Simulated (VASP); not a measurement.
# Al15ZnHO24 (a cell with a defect) in VASP: single point with PBE

Aim: the single point of Al15ZnHO24 (a cell with a defect) with PBE.

Everything below comes from runs of VASP 6.6.1. Logs are shortened: lines on timing, memory, paths and dates and some standing lists are left out, and cuts for length are marked.

## Step 1: The cell of the first run

The cell holds a defect, 41 atoms: a = 5.181 Å, b = 10.361 Å, c = 10.361 Å, α = 55.29°, β = 55.29°, γ = 55.29°.

## Step 2: Single point, PBE

INCAR reads:

```
SYSTEM = Al15ZnHO24
PREC = Accurate
ENCUT = 520
EDIFF = 1E-6
ISMEAR = -1
SIGMA = 0.01
LREAL = Auto
LASPH = .True.
NELM = 120
ALGO = Normal
ISIF = 2
LWAVE = .False.
LCHARG = .True.
GGA = PE
LELF = .True.
LVHAR = .True.
NELECT = 201.0
NBANDS = 127
GGA_COMPAT = .False.
```

KPOINTS reads:

```
Automatic mesh
0
Gamma
  1 1 1
  0.25 0.25 0.25
```

POSCAR reads:

```
Al15ZnHO24
1.0
    2.4039417600      1.3879164200      4.3742070900
   -4.8078835200      2.7758328500      8.7484141900
    0.0000000000     -5.5516656900      8.7484141900
Al Zn O H
15 1 24 1
Direct
    0.6794452276      0.3337056095      0.3196934135
    0.1455542425      0.0740411853      0.0775298103
    0.3563765732      0.1743412849      0.1734998052
    0.6498583933      0.3213687766      0.8286596744
    0.8510078019      0.4246303237      0.9312150663
    0.1337484327      0.0591412356      0.5913706728
    0.3595896112      0.1668809004      0.6855177101
    0.6446057621      0.8273774945      0.3290296414
    0.8593180814      0.9250123285      0.4299375141
    0.1543828386      0.5736426428      0.0752557236
    0.3488367366      0.6807101327      0.1778255540
    0.6496725542      0.8193280190      0.8295605432
    0.8468086362      0.9229709407      0.9349815070
    0.1433135414      0.5730536077      0.5778528921
    0.3528049193      0.6723373238      0.6821560480
    0.8483968069      0.4373230389      0.4342162998
    0.4368625030      0.0354366122      0.3798515398
    0.9439710136      0.1272624758      0.2811632197
    0.0725133009      0.3747737130      0.2143301964
    0.7531389709      0.2208420006      0.0292428241
    0.2922290251      0.2707818981      0.4568216520
    0.5597014857      0.4726812805      0.1275954723
    0.4465010609      0.0240834043      0.8813391195
    0.9481650300      0.1235649260      0.7774300124
    0.0597724067      0.3712036329      0.7183344087
    0.7542754730      0.2123422897      0.5333934387
    0.2524178340      0.2752170574      0.9731643984
    0.5282611228      0.4734593063      0.6419675178
    0.4213342914      0.5298170900      0.3783322170
    0.9448817314      0.6404191382      0.2679850851
    0.0524243924      0.8785479222      0.2268719441
    0.7499788341      0.7205026272      0.0337629450
    0.2515904995      0.7778870471      0.4762144581
    0.5551879890      0.9729567401      0.1298867320
    0.4491617953      0.5266056134      0.8785778433
    0.9392760193      0.6225975481      0.7829299501
    0.0530195863      0.8669639973      0.7313628669
    0.7464743510      0.7232202009      0.5309446512
    0.2493140409      0.7793192751      0.9740561893
    0.5544420536      0.9684946117      0.6307097817
    0.3848773280      0.2120779918      0.3804876232
```

Potentials or basis: VASP PAW PBE potentials, release 64 (Al, Zn, O, H).

The run is started by

```sh
$ cat potpaw_PBE.64/Al/POTCAR potpaw_PBE.64/Zn/POTCAR potpaw_PBE.64/O/POTCAR potpaw_PBE.64/H/POTCAR > POTCAR
$ mpirun -np 1 vasp_std > vasp.out
```

OUTCAR:

```text
SYSTEM = Al15ZnHO24
   PREC = Accurate
   ENCUT = 520
   EDIFF = 1E-6
   ISMEAR = -1
   LREAL = Auto
   LASPH = .True.
   NELM = 120
   ISIF = 2
   GGA = PE
   NELECT = 201.0

 ion  position               nearest neighbor table
   1  0.679  0.334  0.320-  19 1.86  22 1.88  18 1.90  21 1.91  29 1.92  26 1.97  41 2.12  16 2.65
                             3 2.74  11 2.80   7 2.96   5 3.23   9 3.36
   2  0.146  0.074  0.078-  31 1.85  20 1.86  23 1.87  27 1.97  18 2.00  34 2.01   3 2.64   5 2.81
                            13 2.81   9 2.82   7 3.21  11 3.21   3 3.24
   3  0.356  0.174  0.173-  19 1.86  20 1.87  17 1.91  34 1.93  27 1.96  18 1.97   2 2.64   1 2.74
                             4 2.77   8 2.79   2 3.24  10 3.28
   4  0.650  0.321  0.829-  28 1.85  27 1.87  24 1.89  20 1.96  25 1.97  35 2.00   5 2.68   3 2.77
                            15 2.81   7 2.84  16 3.20  13 3.26   5 3.26
   5  0.851  0.425  0.931-  36 1.86  22 1.86  27 1.87  35 1.97  20 1.98  25 2.08   4 2.68  10 2.79
                             2 2.81  14 2.83  12 3.23   1 3.23   4 3.26
   6  0.134  0.059  0.591-  37 1.79  26 1.86  17 1.89  24 1.93  40 2.01  41 2.04  21 2.17  13 2.74
                             7 2.76   9 2.90  16 3.01   7 3.16  15 3.16
   7  0.360  0.167  0.686-  23 1.84  26 1.86  25 1.87  40 1.97  24 1.99  21 2.12   6 2.76  12 2.78
                             4 2.84   1 2.96   6 3.16   2 3.21  14 3.30
   8  0.645  0.827  0.329-  30 1.85  34 1.87  33 1.87  38 1.96  31 1.99  17 2.02   9 2.68   3 2.79
                            11 2.82  15 2.83  16 3.17   9 3.22  13 3.23
   9  0.859  0.925  0.430-  33 1.85  40 1.88  18 1.89  31 1.97  38 2.00  17 2.03   8 2.68  14 2.81
                             2 2.82   6 2.90   8 3.22  12 3.25   1 3.36
  10  0.154  0.574  0.075-  19 1.85  35 1.86  32 1.88  30 1.97  39 1.99  22 1.99  11 2.68   5 2.79
                            13 2.80  16 2.86  15 3.22   3 3.28  11 3.29
  11  0.349  0.681  0.178-  29 1.85  32 1.86  31 1.88  30 1.94  39 1.99  22 2.01  10 2.68  12 2.78
                             1 2.80   8 2.82   2 3.21  14 3.26  10 3.29
  12  0.650  0.819  0.830-  39 1.86  36 1.86  40 1.88  37 1.96  32 1.99  23 2.00  13 2.69   7 2.78
                            11 2.78  15 2.81   5 3.23   9 3.25  13 3.27
  13  0.847  0.923  0.935-  34 1.86  39 1.86  24 1.91  32 1.97  23 1.97  37 2.01  12 2.69   6 2.74
                            10 2.80   2 2.81   8 3.23   4 3.26  12 3.27
  14  0.143  0.573  0.578-  29 1.86  38 1.88  25 1.88  28 1.97  36 1.99  33 2.02  15 2.70  16 2.81
                             9 2.81   5 2.83  15 3.23  11 3.26   7 3.30
  15  0.353  0.672  0.682-  37 1.86  35 1.86  38 1.88  28 1.91  33 2.00  36 2.01  14 2.70   4 2.81
                            12 2.81   8 2.83   6 3.16  10 3.22  14 3.23
  16  0.848  0.437  0.434-  28 1.92  30 1.93  21 1.99  29 2.14  26 2.17  19 2.18   1 2.65  14 2.81
                            10 2.86   6 3.01   8 3.17   4 3.20
  17  0.437  0.035  0.380-   6 1.89   3 1.91   8 2.02   9 2.03
  18  0.944  0.127  0.281-   9 1.89   1 1.90   3 1.97   2 2.00
  19  0.073  0.375  0.214-  10 1.85   1 1.86   3 1.86  16 2.18
  20  0.753  0.221  0.029-   2 1.86   3 1.87   4 1.96   5 1.98
  21  0.292  0.271  0.457-  41 1.00   1 1.91  16 1.99   7 2.12   6 2.17
  22  0.560  0.473  0.128-   5 1.86   1 1.88  10 1.99  11 2.01
  23  0.447  0.024  0.881-   7 1.84   2 1.87  13 1.97  12 2.00
  24  0.948  0.124  0.777-   4 1.89  13 1.91   6 1.93   7 1.99
  25  0.060  0.371  0.718-   7 1.87  14 1.88   4 1.97   5 2.08
  26  0.754  0.212  0.533-   6 1.86   7 1.86   1 1.97  16 2.17
  27  0.252  0.275  0.973-   4 1.87   5 1.87   3 1.96   2 1.97
[... 230 lines left out ...]
  Thomas-Fermi vector in A             =   2.487087
   LORBIT       =      0    0 simple, 1 ext, 2 COOP (PROOUT), +10 PAW based schemes
   GGA     = PE    functional components
   LHFCALC =     F    Hartree Fock is set to
   AEXX    =    0.0000 exact exchange contribution
   IVDW    =     0    specifies the selected vdW correction
   LEPSILON=     F    determine dielectric tensor
   LRPA    =     F    only Hartree local field effects (RPA)
 non-spin polarized calculation
  energy-cutoff  :      520.00
  volume of cell :      350.27
 maximum number of plane-waves:      9444
 NGX is ok and might be reduce to    40

 number of electron     201.0000009 magnetization

 Free energy of the ion-electron system (eV)
  ---------------------------------------------------
  ext. energy  EPLUGINS =         0.00000000
  ---------------------------------------------------
  free energy    TOTEN  =      -300.91139352 eV

  energy without entropy =     -300.89753057  energy(sigma->0) =     -300.90446204

 E-fermi :   5.7899     XC(G=0): -11.5930

 val. band max:        5.7898512470   @ k =   0.2500   0.2500   0.2500
 cond. band min:      12.0906454669   @ k =   0.2500   0.2500   0.2500
 fundamental gap:      6.3007942199
 Fermi energy:         5.7898512477

 k-point     1 :       0.2500    0.2500    0.2500
  band No.  band energies     occupation
      1     -14.0802      2.00000
      2     -13.0503      2.00000
      3     -12.2701      2.00000
      4     -12.2398      2.00000
      5     -12.1874      2.00000
      6     -12.1368      2.00000
[... 104 lines left out ...]
    111      15.2902      0.00000
    112      15.4450      0.00000
 [bands above 112 left out]

------------------------ aborting loop because EDIFF is reached ----------------------------------------

  FORCE on cell =-STRESS in cart. coord.  units (eV):
  Direction    XX          YY          ZZ          XY          YZ          ZX
  --------------------------------------------------------------------------------------
  -------------------------------------------------------------------------------------
  Total       -0.9102018      0.8928162     -2.2116620     -1.0947167      2.1250202      0.4618363
  in kB       -4.1634220      4.0838971    -10.1165284     -5.0074253      9.7202134      2.1125199
  external PRESSURE =      -3.3986844 kB  Pullay stress =       0.0000000 kB

 VOLUME and BASIS-vectors are now :
 -----------------------------------------------------------------------------
  energy-cutoff  :      520.00
  volume of cell :      350.27
      direct lattice vectors                 reciprocal lattice vectors
     2.403941760  1.387916420  4.374207090     0.207991728  0.120084080  0.076204287
    -4.807883520  2.775832850  8.748414190    -0.103995864  0.060042040  0.038102144
     0.000000000 -5.551665690  8.748414190    -0.000000000 -0.120084080  0.038102144

 POSITION                                       TOTAL-FORCE (eV/Angst)
 -----------------------------------------------------------------------------------
      0.02893      0.09449      8.68824        -0.009097     -0.004978      0.000637
     -0.00608     -0.02288      1.96269        -0.000115      0.000846     -0.008473
      0.01850      0.01535      4.60192         0.000771     -0.000913      0.013771
      0.01712     -2.80643     12.90354        -0.001287      0.000216     -0.010713
      0.00420     -2.80996     15.58398         0.002285      0.005302      0.005926
      0.03718     -2.93329      6.27599        -0.007361     -0.000457     -0.011039
[... 33 lines left out ...]
     -3.32356     -0.04359     16.41575         0.001171      0.000167     -0.001046
     -0.09442     -0.98947      6.86754         0.045077      0.037033     -0.074894
 -----------------------------------------------------------------------------------
    total drift:                                0.001402     -0.009540      0.002274

  FREE ENERGIE OF THE ION-ELECTRON SYSTEM (eV)
  ---------------------------------------------------
  free  energy   TOTEN  =      -300.9113935157 eV

  energy  without entropy=     -300.8975305651  energy(sigma->0) =     -300.90446204
```

OSZICAR:

```text
N       E                     dE             d eps       ncg     rms          rms(c)
DAV:   1     0.161448159426E+04    0.16145E+04   -0.10043E+05   254   0.158E+03
DAV:   2    -0.166664168103E+03   -0.17811E+04   -0.17015E+04   294   0.387E+02
DAV:   3    -0.329332490012E+03   -0.16267E+03   -0.16081E+03   301   0.131E+02
DAV:   4    -0.333657289664E+03   -0.43248E+01   -0.43042E+01   308   0.231E+01
DAV:   5    -0.333734485082E+03   -0.77195E-01   -0.76995E-01   308   0.334E+00    0.365E+01
DAV:   6    -0.301020497336E+03    0.32714E+02   -0.14229E+02   348   0.701E+01    0.182E+01
DAV:   7    -0.300738941775E+03    0.28156E+00   -0.23542E+01   372   0.278E+01    0.835E+00
DAV:   8    -0.300897596840E+03   -0.15866E+00   -0.32084E+00   300   0.551E+00    0.450E+00
DAV:   9    -0.300939254832E+03   -0.41658E-01   -0.11531E+00   348   0.543E+00    0.206E+00
DAV:  10    -0.300905654334E+03    0.33600E-01   -0.28672E-01   380   0.280E+00    0.527E-01
DAV:  11    -0.300910171098E+03   -0.45168E-02   -0.60389E-02   364   0.127E+00    0.447E-01
DAV:  12    -0.300910734873E+03   -0.56377E-03   -0.78268E-03   356   0.343E-01    0.298E-01
DAV:  13    -0.300911233108E+03   -0.49824E-03   -0.25009E-03   356   0.202E-01    0.148E-01
DAV:  14    -0.300911406451E+03   -0.17334E-03   -0.12640E-03   372   0.200E-01    0.417E-02
DAV:  15    -0.300911396143E+03    0.10308E-04   -0.22595E-04   324   0.694E-02    0.225E-02
DAV:  16    -0.300911394353E+03    0.17900E-05   -0.78051E-05   340   0.408E-02    0.132E-02
DAV:  17    -0.300911392655E+03    0.16984E-05   -0.12317E-05   348   0.387E-02    0.758E-03
DAV:  18    -0.300911393516E+03   -0.86074E-06   -0.47986E-06   236   0.213E-02
   1 F= -.30091139E+03 E0= -.30090446E+03  d E =-.138630E-01
```

Run time: 6.8 min. Hardware: 1 thread of Intel Xeon (Emerald Rapids), shared host; peak memory 0.56 GiB.

What came out:

| Property | Result |
| --- | --- |
| Free energy | -300.9114 eV |
| Largest force | 0.095 eV/Å |

Forces in eV/Å, atoms in the order of the input:
```
Al  -0.009 -0.005  0.001
Al   0.000  0.001 -0.008
Al   0.001 -0.001  0.014
Al  -0.001  0.000 -0.011
Al   0.002  0.005  0.006
Al  -0.007  0.000 -0.011
Al  -0.012  0.014  0.003
Al   0.005 -0.002 -0.012
Al   0.003 -0.003  0.007
Al   0.000 -0.007 -0.007
Al   0.000  0.004  0.007
Al   0.004  0.001 -0.011
Al   0.001 -0.001  0.009
Al   0.002 -0.001 -0.004
Al   0.001 -0.001  0.005
Zn   0.013  0.001 -0.014
O    0.004  0.003  0.000
O   -0.005 -0.005 -0.002
O    0.011  0.024 -0.011
O    0.006 -0.003  0.003
O    0.017 -0.034  0.082
O    0.004 -0.006  0.001
O   -0.003  0.000  0.002
O   -0.001 -0.006  0.001
O    0.005 -0.002 -0.001
O    0.017 -0.016 -0.018
O   -0.003 -0.003 -0.004
O   -0.033 -0.060  0.029
O   -0.026 -0.005 -0.015
O   -0.032  0.061  0.030
O    0.002  0.005  0.001
O    0.000  0.000  0.003
O   -0.005  0.002  0.001
O    0.004  0.001 -0.003
O   -0.004 -0.002  0.001
O   -0.004  0.001  0.001
O    0.000 -0.002 -0.002
O   -0.001 -0.001  0.002
O   -0.002  0.005  0.004
O    0.001  0.000 -0.001
H    0.045  0.037 -0.075
```

Levels at points of the mesh, in eV from the Fermi level:
```tsv
k point	band 96	band 97	band 98	band 99	band 100	band 101	band 102	band 103	band 104	band 105
(0.25, 0.25, 0.25)	-0.58	-0.50	-0.40	-0.34	-0.18	0.00	6.30	8.14	8.51	8.87
```

Caveat: the k points lie up to 1.22 Å⁻¹ apart, too coarse for converged energies and pressures of a metal; the cell carries a net charge on a neutralising background, which shifts energy and pressure; the cell is charged against a uniform background, so pressure and absolute levels hang on convention; an odd number of electrons without spin polarisation forces a metal; a magnetic or distorted state may lie lower.
